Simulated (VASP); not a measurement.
# Li2O (Fm-3m) in VASP: a series of runs

The runs below take Li2O through single point, with PBE, RPBE, revPBE, BLYP.

Program: VASP 6.6.1. These are calculated values, not measurements. Logs are shortened: lines on timing, memory, paths and dates and some standing lists are left out, and cuts for length are marked.

**1. The cell of the first run**

Symmetry: Fm-3m, No. 225, cubic system. The conventional cell has a = 4.654 Å, b = 4.654 Å, c = 4.654 Å, α = 90.00°, β = 90.00°, γ = 90.00°. O (site symmetry m-3m) has 8 Li at 2.02 Å within 2.7 Å. Li (site symmetry -43m) has 4 O at 2.02 Å and 6 Li at 2.33 Å within 2.7 Å.

**2. Single point, PBE**

INCAR

```
  ALGO = Normal
  EDIFF = 1E-6
  ENCUT = 750
  GGA = PE
  GGA_COMPAT = F
  ISIF = 2
  ISMEAR = -1
  LASPH = T
  LCHARG = F
  LREAL = F
  LWAVE = F
  NBANDS = 13
  NELM = 120
  PREC = Accurate
  SIGMA = 0.05
```

KPOINTS

```
k-points
0
Gamma
  6 6 6
```

POSCAR

```
Li2O
1.0
    0.0000000000      2.3268543819      2.3268543819
    2.3268543819      0.0000000000      2.3268543819
    2.3268543819      2.3268543819      0.0000000000
O Li
1 2
Direct
    0.0000000000      0.0000000000      0.0000000000
    0.2500000000      0.2500000000      0.2500000000
    0.7500000000      0.7500000000      0.7500000000
```

Potentials or basis: VASP PAW PBE potentials, release 64 (O, Li_sv).

On the command line:

```console
cat potpaw_PBE.64/O/POTCAR potpaw_PBE.64/Li_sv/POTCAR > POTCAR
mpirun -np 1 vasp_std > vasp.out
```

OUTCAR:

```text
EDIFF = 1E-6
   ENCUT = 750
   GGA = PE
   ISIF = 2
   ISMEAR = -1
   LASPH = T
   LREAL = F
   NELM = 120
   PREC = Accurate

 ion  position               nearest neighbor table
   1  0.000  0.000  0.000-   3 2.02   3 2.02   3 2.02   2 2.02   3 2.02   2 2.02   2 2.02   2 2.02

   2  0.250  0.250  0.250-   1 2.02   1 2.02   1 2.02   1 2.02   3 2.33   3 2.33   3 2.33   3 2.33
                             3 2.33   3 2.33
   3  0.750  0.750  0.750-   1 2.02   1 2.02   1 2.02   1 2.02   2 2.33   2 2.33   2 2.33   2 2.33
                             2 2.33   2 2.33

  LATTYP: Found a face centered cubic cell.
 ALAT       =     4.6537087638

  Lattice vectors:

 A1 = (   0.0000000000,   2.3268543819,   2.3268543819)
 A2 = (   2.3268543819,   0.0000000000,   2.3268543819)
 A3 = (   2.3268543819,   2.3268543819,   0.0000000000)

Analysis of symmetry for initial positions (statically):
=====================================================================
 Subroutine PRICEL returns:
 Original cell was already a primitive cell.

 Routine SETGRP: Setting up the symmetry group for a
 face centered cubic supercell.

 Subroutine GETGRP returns: Found 48 space group operations
 (whereof 48 operations were pure point group operations)
 out of a pool of 48 trial point group operations.

The static configuration has the point symmetry O_h .

Analysis of symmetry for dynamics (positions and initial velocities):
=====================================================================
 Subroutine PRICEL returns:
 Original cell was already a primitive cell.

 Routine SETGRP: Setting up the symmetry group for a
 face centered cubic supercell.

 Subroutine GETGRP returns: Found 48 space group operations
 (whereof 48 operations were pure point group operations)
 out of a pool of 48 trial point group operations.

The dynamic configuration has the point symmetry O_h .

 Subroutine INISYM returns: Found 48 space group operations
 (whereof 48 operations are pure point group operations),
 and found     1 'primitive' translations

----------------------------------------------------------------------------------------

                                     Primitive cell

  volume of cell :      25.1963

  direct lattice vectors                    reciprocal lattice vectors
     0.000000000  2.326854382  2.326854382    -0.214882377  0.214882377  0.214882377
     2.326854382  0.000000000  2.326854382     0.214882377 -0.214882377  0.214882377
     2.326854382  2.326854382  0.000000000     0.214882377  0.214882377 -0.214882377
[... 88 lines left out ...]
   NELECT =      12.0000    total number of electrons
   NUPDOWN=      -1.0000    fix difference up-down
   EMIN   =  10.00;   EMAX   =-10.00  energy-range for DOS
   EFERMI =   0.00;   METHOD = LEGACY
   ISMEAR =    -1;   SIGMA  =   0.05  broadening in eV -4-tet -1-fermi 0-gaus
   EFERMI_NEDOS =   21; number of points for ismear=-14 and -15
   IALGO  =     38    algorithm
   IMIX   =      4    mixing-type and parameters
     AMIX     =   0.40;   BMIX     =  1.00
     AMIX_MAG =   1.60;   BMIX_MAG =  1.00
  volume/ion in A,a.u.               =       8.40        56.68
  Fermi-wavevector in a.u.,A,eV,Ry     =   1.278467  2.415951 22.238406  1.634477
  Thomas-Fermi vector in A             =   2.411008
   LORBIT       =      0    0 simple, 1 ext, 2 COOP (PROOUT), +10 PAW based schemes
   GGA     = PE    functional components
   LHFCALC =     F    Hartree Fock is set to
   AEXX    =    0.0000 exact exchange contribution
   IVDW    =     0    specifies the selected vdW correction
   LEPSILON=     F    determine dielectric tensor
   LRPA    =     F    only Hartree local field effects (RPA)
 non-spin polarized calculation
  energy-cutoff  :      750.00
  volume of cell :       25.20
 maximum number of plane-waves:      1211
 NGX is ok and might be reduce to    30
   NGX = 15   NGY = 15   NGZ = 15

 number of electron      11.9999997 magnetization

 Free energy of the ion-electron system (eV)
  ---------------------------------------------------
  ext. energy  EPLUGINS =         0.00000000
  ---------------------------------------------------
  free energy    TOTEN  =       -14.35433564 eV

  energy without entropy =      -14.35433564  energy(sigma->0) =      -14.35433564

 E-fermi :   2.2983     XC(G=0):  -9.6599

 val. band max:        1.2185578007   @ k =   0.0000   0.0000   0.0000
 cond. band min:       6.1543761533   @ k =   0.5000   0.5000   0.0000
 fundamental gap:      4.9358183525
 Fermi energy:         2.2982629898

 k-point     1 :       0.0000    0.0000    0.0000
  band No.  band energies     occupation
      1     -41.8082      2.00000
      2     -41.5013      2.00000
      3     -14.1936      2.00000
      4       1.2186      2.00000
      5       1.2186      2.00000
      6       1.2186      2.00000
      7       6.3252      0.00000
      8      13.0285      0.00000
      9      13.0285      0.00000
     10      13.0285      0.00000
     11      19.9870      0.00000
     12      19.9870      0.00000
     13      19.9870      0.00000
[... 226 lines left out ...]
  band No.  band energies     occupation
      1     -41.6636      2.00000
      2     -41.6135      2.00000
      3     -13.9138      2.00000
      4      -0.4538      2.00000
      5      -0.3035      2.00000
      6      -0.1841      2.00000
      7       7.5835      0.00000
      8      12.3786      0.00000
      9      14.7998      0.00000
     10      15.3466      0.00000
     11      17.7915      0.00000
     12      20.9371      0.00000
     13      22.8753      0.00000

------------------------ aborting loop because EDIFF is reached ----------------------------------------

  FORCE on cell =-STRESS in cart. coord.  units (eV):
  Direction    XX          YY          ZZ          XY          YZ          ZX
  --------------------------------------------------------------------------------------
  -------------------------------------------------------------------------------------
  Total       -0.2711581     -0.2711581     -0.2711581      0.0000000      0.0000000      0.0000000
  in kB      -17.2423155    -17.2423155    -17.2423155      0.0000000      0.0000000      0.0000000
  external PRESSURE =     -17.2423155 kB  Pullay stress =       0.0000000 kB

 VOLUME and BASIS-vectors are now :
 -----------------------------------------------------------------------------
  energy-cutoff  :      750.00
  volume of cell :       25.20
      direct lattice vectors                 reciprocal lattice vectors
     0.000000000  2.326854382  2.326854382    -0.214882377  0.214882377  0.214882377
     2.326854382  0.000000000  2.326854382     0.214882377 -0.214882377  0.214882377
     2.326854382  2.326854382  0.000000000     0.214882377  0.214882377 -0.214882377

 POSITION                                       TOTAL-FORCE (eV/Angst)
 -----------------------------------------------------------------------------------
      0.00000      0.00000      0.00000         0.000000      0.000000      0.000000
      1.16343      1.16343      1.16343         0.000000      0.000000      0.000000
      3.49028      3.49028      3.49028        -0.000000     -0.000000     -0.000000
 -----------------------------------------------------------------------------------
    total drift:                                0.000000     -0.000000      0.000000

  FREE ENERGIE OF THE ION-ELECTRON SYSTEM (eV)
  ---------------------------------------------------
  free  energy   TOTEN  =       -14.3543356355 eV

  energy  without entropy=      -14.3543356355  energy(sigma->0) =      -14.35433564
```

OSZICAR:

```text
N       E                     dE             d eps       ncg     rms          rms(c)
DAV:   1     0.607305553727E+02    0.60731E+02   -0.67356E+03   416   0.125E+03
DAV:   2    -0.985873251170E+01   -0.70589E+02   -0.65730E+02   489   0.272E+02
DAV:   3    -0.159635845040E+02   -0.61049E+01   -0.60448E+01   730   0.584E+01
DAV:   4    -0.161246506572E+02   -0.16107E+00   -0.16104E+00   495   0.957E+00
DAV:   5    -0.161256737283E+02   -0.10231E-02   -0.10231E-02   590   0.717E-01    0.746E+00
DAV:   6    -0.143943078784E+02    0.17314E+01   -0.85038E+00   451   0.153E+01    0.289E+00
DAV:   7    -0.143576530069E+02    0.36655E-01   -0.20359E-01   516   0.308E+00    0.150E+00
DAV:   8    -0.143561523045E+02    0.15007E-02   -0.71517E-02   551   0.262E+00    0.459E-01
DAV:   9    -0.143539465025E+02    0.22058E-02   -0.61245E-03   514   0.654E-01    0.141E-01
DAV:  10    -0.143543607721E+02   -0.41427E-03   -0.97051E-04   486   0.239E-01    0.572E-02
DAV:  11    -0.143543336611E+02    0.27111E-04   -0.50448E-05   544   0.766E-02    0.132E-02
DAV:  12    -0.143543360157E+02   -0.23545E-05   -0.65574E-06   533   0.250E-02    0.665E-03
DAV:  13    -0.143543356355E+02    0.38018E-06   -0.26369E-06   531   0.139E-02
   1 F= -.14354336E+02 E0= -.14354336E+02  d E =-.228415E-10
```

stdout:

```text
POSCAR found type information on POSCAR O Li
 POSCAR found :  2 types and       3 ions
 scaLAPACK will be used
 LDA part: xc-table for (Slater+PW92), standard interpolation
 POSCAR, INCAR and KPOINTS ok, starting setup
 FFT: planning ... GRIDC
 FFT: planning ... GRID_SOFT
 FFT: planning ... GRID
 WAVECAR not read
 entering main loop
```

It took 9.6 s on 1 thread of Intel Xeon 6975P-C, shared host; peak memory 0.16 GiB.

Results:

- Free energy: -14.3543 eV
- Pressure: -1.7 GPa
- Band gap on the k mesh: 4.94 eV, indirect (least direct gap 5.11 eV)

A k mesh can miss the band edges. As with any semilocal functional, this PBE gap is likely too small.

**3. Single point, RPBE**

INCAR

```
  PREC = Accurate
  ENCUT = 750
  EDIFF = 1E-6
  ISMEAR = -1
  SIGMA = 0.05
  LREAL = False
  LASPH = True
  NELM = 120
  ALGO = Normal
  ISIF = 2
  LWAVE = False
  LCHARG = True
  GGA = RP
  LELF = True
  LVHAR = True
  NBANDS = 13
  GGA_COMPAT = False
```

KPOINTS

```
regular mesh
0
Gamma
  6 6 6
```

POSCAR is that of step 2.

Potentials or basis: VASP PAW PBE potentials, release 64 (O, Li_sv).

On the command line:

```console
cat potpaw_PBE.64/O/POTCAR potpaw_PBE.64/Li_sv/POTCAR > POTCAR
mpirun -np 1 vasp_std > vasp.out
```

Wall time 12 s (1 thread of Intel Xeon 6975P-C, shared host); peak memory 0.16 GiB.

The run converged. Its results:

| Item | Value |
| --- | --- |
| Free energy | -13.6643 eV |
| Pressure | 1.6 GPa |
| Band gap on the k mesh | 5.07 eV, indirect (least direct gap 5.21 eV) |

Levels at points of the mesh, in eV from the valence-band top:
| k point | band 2 | band 3 | band 4 | band 5 | band 6 | band 7 | band 8 | band 9 | band 10 | band 11 |
| --- | --- | --- | --- | --- | --- | --- | --- | --- | --- | --- |
| (0.00, 0.00, 0.00) | -43.01 | -15.51 | 0.00 | 0.00 | 0.00 | 5.21 | 12.06 | 12.06 | 12.06 | 19.00 |
| (0.50, 0.00, 0.00) | -43.15 | -15.29 | -2.68 | -0.43 | -0.43 | 9.18 | 9.75 | 12.14 | 12.14 | 17.88 |
| (0.50, 0.50, 0.00) | -43.10 | -15.24 | -1.57 | -1.32 | -1.32 | 5.07 | 13.55 | 13.55 | 14.59 | 15.65 |

Caveat: the PAW data sets were made with another functional, which shifts forces and pressure a little. Expect the measured gap to be larger: semilocal functionals such as RPBE lack the derivative discontinuity.

**4. Single point, revPBE**

INCAR

```
SYSTEM = Li2O
  PREC = Accurate
  ENCUT = 750
  EDIFF = 1E-6
  ISMEAR = -1
  SIGMA = 0.05
  LREAL = .FALSE.
  LASPH = .TRUE.
  NELM = 120
  ALGO = Normal
  ISIF = 2
  LWAVE = .FALSE.
  LCHARG = .FALSE.
  GGA = RE
  NBANDS = 13
  GGA_COMPAT = .FALSE.
```

KPOINTS

```
Automatic mesh
0
G
  6 6 6
  0 0 0
```

POSCAR is that of step 3.

On the command line:

```console
cat potpaw_PBE.64/O/POTCAR potpaw_PBE.64/Li_sv/POTCAR > POTCAR
mpirun -np 1 vasp_std > vasp.out
```

It took 10 s on 1 thread of Intel Xeon 6975P-C, shared host; peak memory 0.16 GiB.

It converged, with:

- Free energy: -13.6832 eV
- Pressure: 1.2 GPa
- Band gap on the k mesh: 5.04 eV, indirect (least direct gap 5.17 eV)

Levels at points of the mesh, in eV from the valence-band top:
```csv
k point,band 4,band 5,band 6,band 7,band 8,band 9
"(0.00, 0.00, 0.00)",0.00,0.00,0.00,5.17,12.00,12.00
"(0.50, 0.00, 0.00)",-2.69,-0.43,-0.43,9.15,9.71,12.10
"(0.50, 0.50, 0.00)",-1.58,-1.32,-1.32,5.04,13.50,13.50
```

Caveat: the PAW data sets were made with another functional, which shifts forces and pressure a little. A k mesh can miss the band edges.

(Part 1 of 2 ends here.)
